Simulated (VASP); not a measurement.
# Al in VASP: notebook

The runs below take Al through single point, with LDA.

All numbers are computed with VASP 6.6.1; they aren't measurements. Logs are shortened: lines on timing, memory, paths and dates and some standing lists are left out, and cuts for length are marked.

### Step 1. The cell of the first run

The cell holds a slab with vacuum, 16 atoms: a = 8.100 Å, b = 5.728 Å, c = 17.296 Å, α = 90.00°, β = 90.00°, γ = 90.00°.

### Step 2. Single point, LDA

File INCAR:

```
ALGO     = Normal         # electronic algorithm
EDIFF    = 1E-6           # SCF threshold, eV
ENCUT    = 400            # plane-wave cutoff, eV
GGA_COMPAT= F            
ISIF     = 2              # what is computed and relaxed
ISMEAR   = -1             # smearing method
LASPH    = T              # aspherical terms in the spheres
LCHARG   = T              # write CHGCAR
LELF     = T              # ELF
LREAL    = F              # projectors in reciprocal space
LVHAR    = T            
LWAVE    = F              # write WAVECAR
NBANDS   = 38             # bands
NELM     = 120            # most SCF steps
NELMDL   = -8           
PREC     = Accurate       # precision mode
SIGMA    = 0.05           # smearing width, eV
```

File KPOINTS:

```
k-points
0
Gamma
  2 2 1
```

File POSCAR:

```
Al
1.0
    8.1000000000      0.0000000000      0.0000000000
    0.0000000000      5.7275650000      0.0000000000
    0.0000000000      0.0000000000     17.2956740000
Al
16
Direct
    0.2500000000      0.2500015277      0.0578179260
    0.7500000000      0.2500015277      0.0578179260
    0.2500000000      0.7500045831      0.0578179260
    0.7500000000      0.7500045831      0.0578179260
   -0.0043333333      0.0164816986      0.1234239267
    0.4878641975     -0.0496022306      0.1270259835
   -0.0188765432      0.5125563830      0.1291999375
    0.4876049383      0.4568957314      0.1234759628
    0.2221975309      0.3032876973      0.2374235315
    0.7510740741      0.2648769591      0.2140593075
    0.2103827160      0.7614579669      0.2215698561
    0.7733580247      0.7980005465      0.2136545821
   -0.0634320988      0.0469483978      0.2995546748
    0.4999876543      0.0649316071      0.2779943702
   -0.0436049383      0.5383090371      0.2910265307
    0.5139753086      0.5281651103      0.2966522149
```

Potentials or basis: VASP PAW LDA potentials, release 64 (Al).

Run with:

```console
cat potpaw_LDA.64/Al/POTCAR > POTCAR
mpirun -np 1 vasp_std > vasp.out
```

OUTCAR:

```text
EDIFF = 1E-6
   ENCUT = 400
   ISIF = 2
   ISMEAR = -1
   LASPH = T
   LREAL = F
   NELM = 120
   NELMDL = -8
   PREC = Accurate

 ion  position               nearest neighbor table
   1  0.250  0.250  0.058-   8 2.53   5 2.71   6 2.84   3 2.86   3 2.86   7 2.92   9 3.13
   2  0.750  0.250  0.058-   5 2.65   8 2.69   7 2.70  10 2.70   4 2.86   4 2.86   6 2.98
   3  0.250  0.750  0.058-   6 2.54   8 2.80   5 2.80   7 2.85  11 2.85   1 2.86   1 2.86
   4  0.750  0.750  0.058-   7 2.62   6 2.69  12 2.72   5 2.75   2 2.86   2 2.86   8 2.94
   5  0.996  0.016  0.123-   2 2.65  12 2.69   1 2.71   4 2.75   3 2.80  11 2.84   7 2.85   7 2.89
                            10 2.90  13 3.09   9 3.15
   6  0.488  0.950  0.127-   3 2.54  14 2.69   4 2.69   8 2.83   1 2.84  12 2.89   8 2.90   2 2.98
                            11 2.98  10 3.17
   7  0.981  0.513  0.129-   4 2.62   2 2.70  12 2.76  10 2.76  15 2.81  11 2.83   5 2.85   3 2.85
                             5 2.89   1 2.92   9 2.96
   8  0.488  0.457  0.123-   1 2.53   2 2.69   3 2.80   6 2.83  10 2.87   6 2.90   4 2.94  16 3.03
                             9 3.05  11 3.31
   9  0.222  0.303  0.237-  11 2.64  15 2.70  14 2.72  16 2.88  13 2.94   7 2.96   8 3.05  11 3.12
                             1 3.13   5 3.15
  10  0.751  0.265  0.214-  13 2.45  14 2.58  15 2.64  12 2.68   2 2.70   7 2.76  16 2.83   8 2.87
                             5 2.90  12 3.06   6 3.17
  11  0.210  0.761  0.222-   9 2.64  15 2.70   7 2.83   5 2.84   3 2.85   6 2.98  13 3.07  14 3.08
                            16 3.09   9 3.12   8 3.31
  12  0.773  0.798  0.214-  13 2.45  15 2.49  10 2.68   5 2.69   4 2.72   7 2.76   6 2.89  14 2.91
                            16 2.98  10 3.06
  13  0.937  0.047  0.300-  12 2.45  10 2.45  15 2.82  15 2.92   9 2.94  11 3.07   5 3.09
  14  0.500  0.065  0.278-  10 2.58  16 2.68   6 2.69   9 2.72  12 2.91  11 3.08  16 3.09
  15  0.956  0.538  0.291-  12 2.49  10 2.64   9 2.70  11 2.70   7 2.81  13 2.82  13 2.92
  16  0.514  0.528  0.297-  14 2.68  10 2.83   9 2.88  12 2.98   8 3.03  11 3.09  14 3.09

  LATTYP: Found a simple orthorhombic cell.
 ALAT       =     5.7275650000
 B/A-ratio  =     1.4142135445
 C/A-ratio  =     3.0197254854

  Lattice vectors:

 A1 = (   0.0000000000,  -5.7275650000,   0.0000000000)
 A2 = (   8.1000000000,   0.0000000000,   0.0000000000)
 A3 = (   0.0000000000,   0.0000000000,  17.2956740000)

Analysis of symmetry for initial positions (statically):
=====================================================================
 Subroutine PRICEL returns:
 Original cell was already a primitive cell.

 Routine SETGRP: Setting up the symmetry group for a
 simple orthorhombic supercell.

 Subroutine GETGRP returns: Found  1 space group operations
 (whereof  1 operations were pure point group operations)
 out of a pool of  8 trial point group operations.

The static configuration has the point symmetry C_1 .

Analysis of symmetry for dynamics (positions and initial velocities):
[... 131 lines left out ...]
   EMIN   =  10.00;   EMAX   =-10.00  energy-range for DOS
   EFERMI =   0.00;   METHOD = LEGACY
   ISMEAR =    -1;   SIGMA  =   0.05  broadening in eV -4-tet -1-fermi 0-gaus
   EFERMI_NEDOS =   21; number of points for ismear=-14 and -15
   IALGO  =     38    algorithm
   IMIX   =      4    mixing-type and parameters
     AMIX     =   0.40;   BMIX     =  1.00
     AMIX_MAG =   1.60;   BMIX_MAG =  1.00
  volume/ion in A,a.u.               =      50.15       338.43
  Fermi-wavevector in a.u.,A,eV,Ry     =   0.640262  1.209920  5.577510  0.409935
  Thomas-Fermi vector in A             =   1.706211
   LORBIT       =      0    0 simple, 1 ext, 2 COOP (PROOUT), +10 PAW based schemes
   GGA     = CA    functional components
   LHFCALC =     F    Hartree Fock is set to
   AEXX    =    0.0000 exact exchange contribution
   IVDW    =     0    specifies the selected vdW correction
   LEPSILON=     F    determine dielectric tensor
   LRPA    =     F    only Hartree local field effects (RPA)
 non-spin polarized calculation
  energy-cutoff  :      400.00
  volume of cell :      802.40
 maximum number of plane-waves:     14606
 NGX is ok and might be reduce to    54

 number of electron      48.0000000 magnetization

 Free energy of the ion-electron system (eV)
  ---------------------------------------------------
  ext. energy  EPLUGINS =         0.00000000
  ---------------------------------------------------
  free energy    TOTEN  =       -58.69297414 eV

  energy without entropy =      -58.57625653  energy(sigma->0) =      -58.63461533

 E-fermi :  -0.1772     XC(G=0):  -4.5825

 val. band max:       -0.2012873590   @ k =   0.5000   0.5000   0.0000
 cond. band min:      -0.1343350488   @ k =   0.0000   0.0000   0.0000
 fundamental gap:      0.0669523102
 Fermi energy:        -0.1772108381

 k-point     1 :       0.0000    0.0000    0.0000
  band No.  band energies     occupation
      1     -10.4999      2.00000
      2      -8.4974      2.00000
      3      -8.0943      2.00000
      4      -8.0738      2.00000
      5      -6.3321      2.00000
      6      -6.1257      2.00000
[... 145 lines left out ...]
     35       2.2829      0.00000
     36       2.4170      0.00000
 [bands above 36 left out]

------------------------ aborting loop because EDIFF is reached ----------------------------------------

  FORCE on cell =-STRESS in cart. coord.  units (eV):
  Direction    XX          YY          ZZ          XY          YZ          ZX
  --------------------------------------------------------------------------------------
  -------------------------------------------------------------------------------------
  Total        1.6850734    -13.6398283     -1.1408487      0.7929064     -0.8116069      4.6232739
  in kB        3.3646266    -27.2349730     -2.2779599      1.5832152     -1.6205549      9.2314022
  external PRESSURE =      -8.7161021 kB  Pullay stress =       0.0000000 kB

 VOLUME and BASIS-vectors are now :
 -----------------------------------------------------------------------------
  energy-cutoff  :      400.00
  volume of cell :      802.40
      direct lattice vectors                 reciprocal lattice vectors
     8.100000000  0.000000000  0.000000000     0.123456790  0.000000000  0.000000000
     0.000000000  5.727565000  0.000000000     0.000000000  0.174594265  0.000000000
     0.000000000  0.000000000 17.295674000     0.000000000  0.000000000  0.057817926

 POSITION                                       TOTAL-FORCE (eV/Angst)
 -----------------------------------------------------------------------------------
      2.02500      1.43190      1.00000        -0.671617     -0.120922      0.034522
      6.07500      1.43190      1.00000        -0.331399     -0.060796     -0.257597
      2.02500      4.29570      1.00000        -0.726661     -0.334860      0.053209
      6.07500      4.29570      1.00000        -0.309748      0.072493     -0.014928
      8.06490      0.09440      2.13470         0.337878     -0.005711      0.512157
      3.95170      5.44347      2.19700         0.751031      0.340206      0.265556
[... 8 lines left out ...]
      7.74680      3.08320      5.03350         0.431507     -0.353121      0.515327
      4.16320      3.02510      5.13080         0.006279      0.531255     -0.603056
 -----------------------------------------------------------------------------------
    total drift:                               -0.000010     -0.000027     -0.000031

  FREE ENERGIE OF THE ION-ELECTRON SYSTEM (eV)
  ---------------------------------------------------
  free  energy   TOTEN  =       -58.6929741359 eV

  energy  without entropy=      -58.5762565263  energy(sigma->0) =      -58.63461533
```

Wall time 4.1 min (1 thread of Intel Xeon 8481C, shared host); peak memory 0.42 GiB.

What came out:

- Free energy: -58.6930 eV
- Largest force: 2.080 eV/Å
- Band gap on the k mesh: zero (bands 24 and 25 overlap by 0.22 eV)

Forces on the atoms (eV/Å):
```
Al  -0.672 -0.121  0.035
Al  -0.331 -0.061 -0.258
Al  -0.727 -0.335  0.053
Al  -0.310  0.072 -0.015
Al   0.338 -0.006  0.512
Al   0.751  0.340  0.266
Al   0.594 -0.040  0.138
Al   0.654  0.452  0.773
Al   0.011 -0.711 -0.376
Al  -0.660  0.887 -1.045
Al   0.412  0.792  0.029
Al  -1.742 -0.589 -0.973
Al   1.720 -0.046  0.726
Al  -0.476 -0.813  0.223
Al   0.432 -0.353  0.515
Al   0.006  0.531 -0.603
```

Caveat: the k points lie up to 0.55 Å⁻¹ apart; there is no dipole correction, which matters where the two faces differ.

### Step 3. Single point, LDA

File INCAR:

```
SYSTEM = Al
ALGO     = Normal         ! electronic algorithm
EDIFF    = 1E-6           ! SCF threshold, eV
ENCUT    = 400            ! plane-wave cutoff, eV
GGA      = CA             ! functional
GGA_COMPAT= .FALSE.      
ISIF     = 2              ! what is computed and relaxed
ISMEAR   = -1             ! smearing method
LASPH    = .TRUE.         ! aspherical terms in the spheres
LCHARG   = .FALSE.        ! write CHGCAR
LREAL    = .FALSE.        ! projectors in reciprocal space
LWAVE    = .FALSE.        ! write WAVECAR
NBANDS   = 38             ! bands
NELM     = 120            ! most SCF steps
NELMDL   = -8           
PREC     = Accurate       ! precision mode
SIGMA    = 0.05           ! smearing width, eV
```

File KPOINTS:

```
k-points
0
G
  2 2 1
  0 0 0
```

File POSCAR:

```
Al
1.0
    8.1000000000      0.0000000000      0.0000000000
    0.0000000000      5.7275650000      0.0000000000
    0.0000000000      0.0000000000     17.2956740000
Al
16
Direct
    0.2500000000      0.2500015277      0.0578179260
    0.7500000000      0.2500015277      0.0578179260
    0.2500000000      0.7500045831      0.0578179260
    0.7500000000      0.7500045831      0.0578179260
   -0.0056790123      0.0045569103      0.1355599094
    0.4931481481     -0.0174245076      0.1240599239
   -0.0087901235      0.4961445221      0.1405380328
    0.5024074074      0.4675459816      0.1292115011
    0.2507037037      0.2385132251      0.2176729279
    0.7618271605      0.2369418767      0.2154931921
    0.2672592593      0.7455524293      0.2149150129
    0.7500987654      0.7222091762      0.2210263676
   -0.0048024691     -0.0514529298      0.2900089352
    0.5025061728      0.0010824844      0.2832673650
    0.0011358025      0.4760836411      0.2906449324
    0.4817407407      0.4713695960      0.3017691013
```

Potentials or basis: VASP PAW LDA potentials, release 64 (Al).

Run with:

```console
cat potpaw_LDA.64/Al/POTCAR > POTCAR
mpirun -np 1 vasp_std > vasp.out
```

It took 3.6 min on 1 thread of Intel Xeon 8481C, shared host; peak memory 0.42 GiB.

The run converged. Its results:

| Property | Result |
| --- | --- |
| Free energy | -59.7588 eV |
| Largest force | 1.076 eV/Å |
| Band gap on the k mesh | zero (bands 24 and 25 overlap by 0.20 eV) |

Forces on the atoms (eV/Å):
```
Al  -0.412  0.070  0.151
Al   0.160 -0.032  0.036
Al  -0.450 -0.382  0.146
Al   0.089 -0.276  0.401
Al   0.360 -0.406 -0.256
Al   0.486  0.059  0.283
Al   0.593  0.335 -0.833
Al   0.026  0.426  0.485
Al  -0.347  0.000 -0.174
Al  -0.706 -0.156  0.306
Al  -0.629 -0.288  0.051
Al  -0.640  0.076 -0.280
Al   0.383  0.582 -0.160
Al   0.352 -0.255  0.075
Al   0.308 -0.144  0.337
Al   0.427  0.392 -0.566
```

Levels at points of the mesh, in eV from the Fermi level:
```
           k point  band 21  band 22  band 23  band 24  band 25  band 26  band 27  band 28
(0.00, 0.00, 0.00)    -1.25    -0.87    -0.83    -0.70    -0.05    -0.02     0.14     1.26
(0.50, 0.00, 0.00)    -1.08    -1.02    -0.92    -0.89     0.30     0.33     0.35     0.36
(0.00, 0.50, 0.00)    -0.83    -0.74    -0.02     0.14     0.35     0.47     1.00     1.19
(0.50, 0.50, 0.00)    -0.43    -0.42    -0.29    -0.14     0.20     0.31     0.37     0.54
```

Caveat: the k points lie up to 0.55 Å⁻¹ apart; there is no dipole correction, which matters where the two faces differ.

### Step 4. Single point, LDA

File INCAR:

```
ALGO = Normal ; EDIFF = 1E-6
ENCUT = 400 ; GGA = CA
GGA_COMPAT = False ; ISIF = 2
ISMEAR = -1 ; LASPH = True
LCHARG = False ; LREAL = False
LWAVE = False ; NBANDS = 38
NELM = 120 ; NELMDL = -8
PREC = Accurate ; SIGMA = 0.05
```

File KPOINTS:

```
k-points
0
Gamma
  2 2 1
```

File POSCAR:

```
Al
1.0
    8.1000000000      0.0000000000      0.0000000000
    0.0000000000      5.7275650000      0.0000000000
    0.0000000000      0.0000000000     17.2956740000
Al
16
Direct
    0.2500000000      0.2500015277      0.0578179260
    0.7500000000      0.2500015277      0.0578179260
    0.2500000000      0.7500045831      0.0578179260
    0.7500000000      0.7500045831      0.0578179260
   -0.0060000000      0.0349712312      0.1287547395
    0.4830864198     -0.0215798511      0.1216431346
   -0.0381851852      0.5170085368      0.1259563519
    0.5173209877      0.4517452006      0.1263148230
    0.2333209877      0.2891630213      0.2350934690
    0.7492469136      0.2419003538      0.2040510246
    0.1899753086      0.7669751456      0.2243219894
    0.7620370370      0.7747445904      0.2043979321
   -0.0227654321      0.0374504698      0.2950390947
    0.4824814815      0.0649141476      0.2915468920
   -0.0595061728      0.5439484318      0.2899164265
    0.5250987654      0.5434770273      0.2897545363
```

Run with:

```console
cat potpaw_LDA.64/Al/POTCAR > POTCAR
mpirun -np 1 vasp_std > vasp.out
```

Wall time 2.6 min (1 thread of Intel Xeon 8481C, shared host); peak memory 0.42 GiB.

It converged, with:

* Free energy: -58.6950 eV
* Largest force: 1.812 eV/Å
* Band gap on the k mesh: zero (bands 24 and 25 overlap by 0.18 eV)

Forces on the atoms (eV/Å):
```
Al  -0.311  0.432  0.211
Al  -0.054 -0.558 -1.149
Al  -0.643 -0.514  0.235
Al  -0.585  0.600 -0.752
Al   0.456 -0.435 -0.041
Al   0.785 -0.099  0.657
Al   1.753 -0.094  0.450
Al  -0.915  0.993  0.422
Al  -0.295  0.367 -0.648
Al  -0.290  0.142  0.971
Al   1.112 -0.067 -0.435
Al  -1.294  0.564  0.095
Al  -0.328  0.099  0.113
Al   0.378 -0.668 -0.188
Al   0.397 -0.858  0.427
Al  -0.167  0.097 -0.369
```

Levels at points of the mesh, in eV from the Fermi level:
```tsv
k point	band 20	band 21	band 22	band 23	band 24	band 25	band 26	band 27
(0.00, 0.00, 0.00)	-1.74	-1.31	-1.08	-0.98	-0.68	-0.13	-0.03	0.14
(0.50, 0.00, 0.00)	-1.16	-1.10	-0.92	-0.80	-0.70	0.04	0.17	0.50
(0.00, 0.50, 0.00)	-0.97	-0.83	-0.76	-0.04	0.05	0.29	0.33	0.82
(0.50, 0.50, 0.00)	-1.46	-0.88	-0.53	-0.06	0.06	0.14	0.21	0.58
```

Caveat: the k points lie up to 0.55 Å⁻¹ apart; there is no dipole correction, which matters where the two faces differ.

### Step 5. The runs side by side

```tsv
cell	gap on the mesh (eV)	largest force (eV/Å)
as given, atomic positions A	none	2.08
as given, atomic positions B	none	1.08
as given, atomic positions C	none	1.81
```

Alike in all rows: task single point; level LDA; potentials or basis VASP PAW LDA potentials, release 64 (Al); no spin polarisation; k mesh 2 × 2 × 1; cutoff (eV) 400; smearing fermi-dirac 0.05 eV.

Caveats: all runs use coarse meshes; there is no dipole correction, which matters where the two faces differ.

Absolute energies hang on the potentials; compare differences alone.

The gap in the log of VASP goes by the Fermi energy; the results here count the filled bands.